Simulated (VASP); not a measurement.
KPrBr4, 6 atoms in the cell. It takes space group P4/mmm (No. 123, tetragonal). Conventional cell: a = 5.015 Å, b = 5.015 Å, c = 7.099 Å, α = 90.00°, β = 90.00°, γ = 90.00°. Within 4.0 Å of K (site symmetry 4/mmm) lie 8 Br at 3.06 Å. Within 4.1 Å of Pr (site symmetry 4/mmm) lie 8 Br at 3.09 Å. Within 4.0 Å of Br (site symmetry 2mm) lie 2 K at 3.06 Å and 2 Pr at 3.09 Å and 6 Br at 3.50 to 3.60 Å. The cell was generated, and may not be a known phase.

| Item | Value |
| --- | --- |
| Program | VASP 6.6.1 |
| Task | single point |
| Functional | PBE |
| Potentials or basis | VASP PAW PBE potentials, release 64 (K_sv, Pr_3, Br), 4f in core |
| Cutoff | 500 eV |
| k mesh | 4 × 4 × 4 |
| Occupations | gaussian, width 0.1 eV |
| Spin | no spin polarisation |
| Dipole correction | no |
| Further INCAR settings | ALGO = Normal; EDIFF = 1e-06; NBANDS = 33 |

Potentials or basis: VASP PAW PBE potentials, release 64 (K_sv, Pr_3, Br), 4f in core.

Launch:

```bash
$ cat potpaw_PBE.64/K_sv/POTCAR potpaw_PBE.64/Pr_3/POTCAR potpaw_PBE.64/Br/POTCAR > POTCAR
$ mpirun -np 1 vasp_std > vasp.out
```

Hardware: 1 thread of Intel(R) Xeon(R) Platinum 8259CL CPU @ 2.50GHz (Skylake/Cascade Lake), on a shared host.

Question: How long does it take, and how much memory?

Answer: Run time: 110 s on 1 thread of Intel(R) Xeon(R) Platinum 8259CL CPU @ 2.50GHz (Skylake/Cascade Lake) (shared host), peak memory 0.35 GiB. Counts: scf iterations 14, k points 18.
